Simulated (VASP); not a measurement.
Set up this calculation in VASP 6.6.1, as the native input.

- Task: relaxation of cell and atoms
- Functional: PBE
- Potentials or basis: VASP PAW PBE potentials, release 64 (K_sv, Ba_sv, F)
- Cutoff: 600 eV
- k mesh: 3 × 3 × 6
- Occupations: gaussian, width 0.1 eV
- Spin: no spin polarisation
- Dipole correction: no
- Further INCAR settings: ALGO = Normal; EDIFF = 1e-06; IBRION = 2; EDIFFG = -0.04; NSW = 90; ISIF = 3

The structure of K3BaF5 lies in POSCAR:

```
K3BaF5
1.0
    7.9913322203      0.0000000000      0.0000000000
   -3.9956661101      6.9206967129      0.0000000000
    0.0000000000      0.0000000000      3.5199164081
K Ba F
3 1 5
Direct
    0.4844911111      0.0000000000      0.5000000000
    0.5155088889      0.5155088889      0.5000000000
    0.0000000000      0.4844911111      0.5000000000
    0.0000000000      0.0000000000      0.5000000000
    0.2296879427      0.0000000000      0.0000000000
    0.0000000000      0.2296879427      0.0000000000
    0.6666666667      0.3333333333      0.0000000000
    0.3333333333      0.6666666667      0.0000000000
    0.7703120573      0.7703120573      0.0000000000
```

The cell was generated, and may not be a known phase.

The input as run:

INCAR

```
ALGO = Normal
EDIFF = 1E-6
EDIFFG = -0.04
ENCUT = 600
GGA = PE
IBRION = 2
ISIF = 3
ISMEAR = 0
LASPH = T
LCHARG = F
LREAL = F
LWAVE = F
NELM = 100
NSW = 90
PREC = Accurate
SIGMA = 0.1
```

KPOINTS

```
k-points
0
Gamma
  3 3 6
```

Potentials or basis: VASP PAW PBE potentials, release 64 (K_sv, Ba_sv, F).

Run with:

```bash
$ cat potpaw_PBE.64/K_sv/POTCAR potpaw_PBE.64/Ba_sv/POTCAR potpaw_PBE.64/F/POTCAR > POTCAR
$ mpirun -np 1 vasp_std > vasp.out
```

It gave:

* Relaxed volume: 21.89 Å³/atom
* Relaxed cell: a = 8.020 Å, b = 8.020 Å, c = 3.537 Å, α = 90.00°, β = 90.00°, γ = 120.00°
* Space group after relaxing (to 0.1 Å): P-62m (No. 189)
* Energy gained by relaxing: 0.8 meV/atom
* Ionic steps: 2
* Pressure after relaxing: 0.1 GPa
* Largest force after relaxing: 0.037 eV/Å
* Band gap on the k mesh: 4.13 eV

Caveat: spin-orbit coupling is left out, which moves the levels of the heavy elements.

Run time: 2.3 min on 1 thread of Intel(R) Xeon(R) 6975P-C (Granite Rapids), on a shared host, peak memory 0.4 GiB.
